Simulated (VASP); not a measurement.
Si2Mo (MoSi2 type), 3 atoms in the cell. Symmetry: I4/mmm, No. 139, tetragonal system. Conventional cell: a = 2.968 Å, b = 2.968 Å, c = 7.397 Å, α = 90.00°, β = 90.00°, γ = 90.00°. Within 3.2 Å of Mo (site symmetry 4/mmm) lie 10 Si at 2.44 to 2.46 Å and 4 Mo at 2.97 Å. Within 3.2 Å of Si (site symmetry 4mm) lie 9 Si at 2.43 to 2.97 Å and 5 Mo at 2.44 to 2.46 Å. 

```yaml
Program: VASP 6.6.1
Task: single point
Functional: PBE
Potentials_or_basis: VASP PAW PBE potentials, release 64 (Mo_sv, Si)
Cutoff: 520 eV
k_mesh: 14 × 14 × 14
Occupations: fermi-dirac, width 0.1 eV
Spin: no spin polarisation
Dipole_correction: no
Further_INCAR_settings: ALGO = Normal; EDIFF = 1e-06; NBANDS = 18
```

Potentials or basis: VASP PAW PBE potentials, release 64 (Mo_sv, Si).

Launch:

```console
$ cat potpaw_PBE.64/Mo_sv/POTCAR potpaw_PBE.64/Si/POTCAR > POTCAR
$ mpirun -np 1 vasp_std > vasp.out
```

Hardware: 1 thread of Intel(R) Xeon(R) 6975P-C (Granite Rapids), on a shared host.

Task: Estimate the wall time of this run.

Result: Wall time 60 s on 1 thread of Intel(R) Xeon(R) 6975P-C (Granite Rapids) (shared host), peak memory 0.27 GiB. Counts: scf iterations 12, k points 244.
